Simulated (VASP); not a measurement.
# TiTe2 (R3m) in VASP: notebook, part 2 of 2

VASP 6.6.1.

## 3. Single point, r2SCAN

The input, POSCAR:

```
TiTe2
1.0
    1.8800618786      1.0854542317      6.8151507002
   -1.8800618786      1.0854542317      6.8151507002
    0.0000000000     -2.1709084634      6.8151507002
Ti Te
1 2
Direct
   -0.0003050364     -0.0003050364     -0.0003050364
    0.4191340043      0.4191340043      0.4191340043
    0.2478376988      0.2478376988      0.2478376988
```

The input, INCAR.step1:

```
  ALGO = Normal
  EDIFF = 1E-4
  ENCUT = 520
  GGA = PE
  ISMEAR = -1
  LASPH = T
  LCHARG = F
  LREAL = F
  LWAVE = T
  NBANDS = 19
  NELM = 80
  PREC = Accurate
  SIGMA = 0.02
```

The input, INCAR.step2:

```
  ALGO = Normal
  EDIFF = 1E-6
  ENCUT = 520
  ISIF = 2
  ISMEAR = -1
  ISTART = 1
  LASPH = T
  LCHARG = F
  LMIXTAU = T
  LREAL = F
  LWAVE = F
  METAGGA = R2SCAN
  NBANDS = 19
  NELM = 80
  PREC = Accurate
  SIGMA = 0.02
```

The input, KPOINTS:

```
k-points
0
Gamma
  8 8 8
```

Potentials or basis: VASP PAW PBE potentials, release 64 (Ti_sv, Te).

Command:

```bash
> cat potpaw_PBE.64/Ti_sv/POTCAR potpaw_PBE.64/Te/POTCAR > POTCAR
> cp INCAR.step1 INCAR
> mpirun -np 1 vasp_std > vasp.out
> cp INCAR.step2 INCAR
> mpirun -np 1 vasp_std > vasp.out
```

OUTCAR:

```text
EDIFF = 1E-6
   ENCUT = 520
   ISIF = 2
   ISMEAR = -1
   ISTART = 1
   LASPH = T
   LREAL = F
   METAGGA = R2SCAN
   NELM = 80
   PREC = Accurate

 ion  position               nearest neighbor table
   1  1.000  1.000  1.000-   3 2.78   3 2.78   3 2.78   2 2.80   2 2.80   2 2.80
   2  0.419  0.419  0.419-   1 2.80   1 2.80   1 2.80   3 3.50
   3  0.248  0.248  0.248-   1 2.78   1 2.78   1 2.78   2 3.50

  LATTYP: Found a trigonal (rhomboedric) cell.
 ALAT       =     7.1525605641
 COS(alpha) =     0.8618180889

  Lattice vectors:

 A1 = (   1.8800618786,   1.0854542317,   6.8151507002)
 A2 = (  -1.8800618786,   1.0854542317,   6.8151507002)
 A3 = (   0.0000000000,  -2.1709084634,   6.8151507002)

Analysis of symmetry for initial positions (statically):
=====================================================================
 Subroutine PRICEL returns:
 Original cell was already a primitive cell.

 Routine SETGRP: Setting up the symmetry group for a
 trigonal (rhombohedral) supercell.

 Subroutine GETGRP returns: Found  6 space group operations
 (whereof  6 operations were pure point group operations)
 out of a pool of 12 trial point group operations.

The static configuration has the point symmetry C_3v.

Analysis of symmetry for dynamics (positions and initial velocities):
=====================================================================
 Subroutine PRICEL returns:
 Original cell was already a primitive cell.

 Routine SETGRP: Setting up the symmetry group for a
 trigonal (rhombohedral) supercell.

 Subroutine GETGRP returns: Found  6 space group operations
 (whereof  6 operations were pure point group operations)
 out of a pool of 12 trial point group operations.

The dynamic configuration has the point symmetry C_3v.

 Subroutine INISYM returns: Found  6 space group operations
 (whereof  6 operations are pure point group operations),
 and found     1 'primitive' translations

----------------------------------------------------------------------------------------

                                     Primitive cell

  volume of cell :      83.4469

  direct lattice vectors                    reciprocal lattice vectors
     1.880061879  1.085454232  6.815150700     0.265948693  0.153545550  0.048910633
    -1.880061879  1.085454232  6.815150700    -0.265948693  0.153545550  0.048910633
     0.000000000 -2.170908463  6.815150700     0.000000000 -0.307091099  0.048910633

  length of vectors
     7.152560564  7.152560564  7.152560564     0.310961723  0.310961723  0.310961723

  position of ions in fractional coordinates (direct lattice)
     0.999694964  0.999694964  0.999694964
     0.419134004  0.419134004  0.419134004
     0.247837699  0.247837699  0.247837699

  ion indices of the primitive-cell ions
   primitive index   ion index
                 1           1
                 2           2
                 3           3

----------------------------------------------------------------------------------------

 KPOINTS: k-points

Automatic generation of k-mesh.
 Grid dimensions read from file:
 generate k-points for:    8    8    8

 Generating k-lattice:

  Cartesian coordinates                     Fractional coordinates (reciprocal lattice)
     0.033243587  0.019193194  0.006113829     0.125000000 -0.000000000  0.000000000
    -0.033243587  0.019193194  0.006113829    -0.000000000  0.125000000  0.000000000
     0.000000000 -0.038386387  0.006113829     0.000000000  0.000000000  0.125000000

  Length of vectors
     0.038870215  0.038870215  0.038870215

  Shift w.r.t. Gamma in fractional coordinates (k-lattice)
     0.000000000  0.000000000  0.000000000

 Subroutine IBZKPT returns following result:
 ===========================================

 Found     65 irreducible k-points:

 Following reciprocal coordinates:
            Coordinates               Weight
  0.000000  0.000000  0.000000      1.000000
  0.125000  0.000000  0.000000      6.000000
  0.250000  0.000000  0.000000      6.000000
  0.375000 -0.000000  0.000000      6.000000
  0.500000  0.000000  0.000000      3.000000
  0.125000  0.125000  0.000000      6.000000
[... 16 lines left out ...]
  0.250000  0.125000  0.125000      6.000000
  0.375000  0.125000  0.125000      6.000000
 [... further k-points ...]
   k-points           NKPTS =     65   k-points in BZ     NKDIM =     65   number of bands    NBANDS=     19
   number of dos      NEDOS =    301   number of ions     NIONS =      3
   total plane-waves  NPLWV = 157464
   dimension x,y,z NGX =    54 NGY =   54 NGZ =   54
   dimension x,y,z NGXF=   108 NGYF=  108 NGZF=  108
   ions per type =               1   2
   NGX,Y,Z   is equivalent  to a cutoff of  12.55, 12.55, 12.55 a.u.
   NGXF,Y,Z  is equivalent  to a cutoff of  25.10, 25.10, 25.10 a.u.
 SYSTEM =  unknown system
   PREC   = accura    normal or accurate (medium, high low for compatibility)
   ISTART =      1    job   : 0-new  1-cont  2-samecut
   ICHARG =      0    charge: 1-file 2-atom 10-const
   ISPIN  =      1    spin polarized calculation?
   LNONCOLLINEAR =      F non collinear calculations
   LSORBIT =      F    spin-orbit coupling
   LASPH  =      T    aspherical Exc in radial PAW
   ENCUT  =  520.0 eV  38.22 Ry    6.18 a.u.  13.30 13.30 13.30*2*pi/ulx,y,z
   NELM   =     80;   NELMIN=  2; NELMDL=  0     # of ELM steps
   EDIFF  = 0.1E-05   stopping-criterion for ELM
   LREAL  =      F    real-space projection
   EDIFFG = 0.1E-04   stopping-criterion for IOM
   NSW    =      0    number of steps for IOM
   IBRION =     -1    ionic relax: 0-MD 1-quasi-New 2-CG
   NFREE  =      0    steps in history (QN), initial steepest desc. (CG)
   ISIF   =      2    stress and relaxation
   ISYM   =      2    0-nonsym 1-usesym 2-fastsym
   POTIM  = 0.5000    time-step for ionic-motion
   TEBEG  =    0.0;   TEEND  =   0.0 temperature during run
   PSTRESS=    0.0 pullay stress
   NELECT =      24.0000    total number of electrons
   NUPDOWN=      -1.0000    fix difference up-down
   EMIN   =  10.00;   EMAX   =-10.00  energy-range for DOS
   EFERMI =   0.00;   METHOD = LEGACY
   ISMEAR =    -1;   SIGMA  =   0.02  broadening in eV -4-tet -1-fermi 0-gaus
   EFERMI_NEDOS =   21; number of points for ismear=-14 and -15
   IALGO  =     38    algorithm
   IMIX   =      4    mixing-type and parameters
     AMIX     =   0.40;   BMIX     =  1.00
     AMIX_MAG =   1.60;   BMIX_MAG =  1.00
  volume/ion in A,a.u.               =      27.82       187.71
  Fermi-wavevector in a.u.,A,eV,Ry     =   1.080625  2.042086 15.888217  1.167751
  Thomas-Fermi vector in A             =   2.216621
   LORBIT       =      0    0 simple, 1 ext, 2 COOP (PROOUT), +10 PAW based schemes
   METAGGA = R2SCAN    functional components
   LHFCALC =     F    Hartree Fock is set to
   AEXX    =    0.0000 exact exchange contribution
   IVDW    =     0    specifies the selected vdW correction
   LEPSILON=     F    determine dielectric tensor
   LRPA    =     F    only Hartree local field effects (RPA)
 non-spin polarized calculation
  energy-cutoff  :      520.00
  volume of cell :       83.45
 maximum number of plane-waves:      2262
 NGX is ok and might be reduce to    54

 number of electron      24.0000000 magnetization

 Free energy of the ion-electron system (eV)
  ---------------------------------------------------
  ext. energy  EPLUGINS =         0.00000000
  ---------------------------------------------------
  free energy    TOTEN  =       -65.95915037 eV

  energy without entropy =      -65.95664696  energy(sigma->0) =      -65.95789867

 E-fermi :   6.2900     XC(G=0): -10.1014

 val. band max:        6.2152942154   @ k =  -0.1250   0.1250   0.0000
 cond. band min:       6.2970910162   @ k =   0.5000   0.0000   0.0000
 fundamental gap:      0.0817968008
 Fermi energy:         6.2900153769

 k-point     1 :       0.0000    0.0000    0.0000
  band No.  band energies     occupation
      1     -53.5309      2.00000
      2     -28.7892      2.00000
      3     -28.7892      2.00000
      4     -28.6271      2.00000
      5      -6.5282      2.00000
      6      -5.0648      2.00000
[... 11 lines left out ...]
     18      11.8018      0.00000
     19      13.5970      0.00000
[... 489 lines left out ...]
      3     -28.7944      2.00000
      4     -28.6218      2.00000
      5      -5.8130      2.00000
      6      -4.7632      2.00000
[... 11 lines left out ...]
     18      12.3956      0.00000
     19      12.9462      0.00000

 [... further k-points ...]

------------------------ aborting loop because EDIFF is reached ----------------------------------------

  FORCE on cell =-STRESS in cart. coord.  units (eV):
  Direction    XX          YY          ZZ          XY          YZ          ZX
  --------------------------------------------------------------------------------------
  -------------------------------------------------------------------------------------
  Total        0.5478466      0.5478466      0.5874779      0.0000000      0.0000000      0.0000000
  in kB       10.5186301     10.5186301     11.2795486      0.0000000      0.0000000      0.0000000
  external PRESSURE =      10.7722696 kB  Pullay stress =       0.0000000 kB

 VOLUME and BASIS-vectors are now :
 -----------------------------------------------------------------------------
  energy-cutoff  :      520.00
  volume of cell :       83.45
      direct lattice vectors                 reciprocal lattice vectors
     1.880061879  1.085454232  6.815150700     0.265948693  0.153545550  0.048910633
    -1.880061879  1.085454232  6.815150700    -0.265948693  0.153545550  0.048910633
     0.000000000 -2.170908463  6.815150700     0.000000000 -0.307091099  0.048910633

 POSITION                                       TOTAL-FORCE (eV/Angst)
 -----------------------------------------------------------------------------------
      0.00000      0.00000     20.43922         0.000000     -0.000000      0.004938
      0.00000      0.00000      8.56938         0.000000     -0.000000     -0.001402
      0.00000      0.00000      5.06715         0.000000      0.000000     -0.003536
 -----------------------------------------------------------------------------------
    total drift:                               -0.000000     -0.000000      0.000438

  FREE ENERGIE OF THE ION-ELECTRON SYSTEM (eV)
  ---------------------------------------------------
  free  energy   TOTEN  =       -65.9591503696 eV

  energy  without entropy=      -65.9566469604  energy(sigma->0) =      -65.95789867
```

Run time: 24 min. Hardware: 1 thread of Intel Xeon Platinum 8124M at 3.00GHz (Skylake/Cascade Lake), shared host; peak memory 0.49 GiB.

Results:

* Free energy: -65.9592 eV
* Pressure: 1.1 GPa
* Largest force: 0.005 eV/Å
* Band gap on the k mesh: zero (bands 12 and 13 overlap by 0.37 eV)

Forces on the atoms (eV/Å):
```
Ti   0.000  0.000  0.005
Te   0.000  0.000 -0.001
Te   0.000  0.000 -0.004
```

Caveat: the PAW data sets were made with another functional, which shifts forces and pressure a little; spin-orbit coupling is left out, which moves the levels of the heavy elements.

The gap in the log of VASP goes by the Fermi energy; the results here count the filled bands.